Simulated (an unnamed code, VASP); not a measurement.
**Rh in VASP and in the unnamed code**

```xyz
2
Lattice="2.9419 0.0000 0.0000 -1.4709 2.5477 0.0000 0.0000 0.0000 3.8164" Properties=species:S:1:pos:R:3 pbc="T T T"
Rh    1.4709    0.8492    2.8623
Rh    0.0000    1.6985    0.9541
```

Alike in both runs: task single point; functional r2SCAN; k mesh 24 × 24 × 12; occupations gaussian, width 0.15 eV; no spin polarisation.

|  | VASP | unnamed code |
| --- | --- | --- |
| version | VASP 6.6.1 | unnamed code |
| potentials or method | VASP PAW PBE potentials, release 64 (Rh_pv) | scalar-relativistic, plane waves, PAW |
| plane-wave cutoff (eV) | 520 | 500 |
| valence electrons in the cell | 30 | 34 |

|  | VASP | unnamed code | unnamed code less VASP |
| --- | --- | --- | --- |
| gap on the k mesh at the Fermi level (eV) | none | none | - |
| pressure (GPa) | 3.5 | 2.4 | -1.14 |
| traceless stress, the component that is largest in VASP (GPa) | 24.07 | 23.68 | -0.387 |

VASP's potentials were made for PBE, not for r2SCAN. A gap of «none» marks a metal or a gap that the smearing closes. VASP's potentials hold 30 valence electrons a cell and the unnamed code's 34, so a difference there can come from the potentials and not from the codes.

Cost of the runs:

- unnamed code: 28 s of wall time on 1 thread of an Intel Xeon Platinum 8259CL (Skylake/Cascade Lake), started by `dft run input.yaml --threads 1 --pin off --max-ram 2560MiB --backend cpu --events-out ev --progress --plain --runs-dir out`.

Each time is that of a single run on a host shared with other jobs, which can slow it. A run may also have computed things that aren't shown. The unnamed code was a development build.
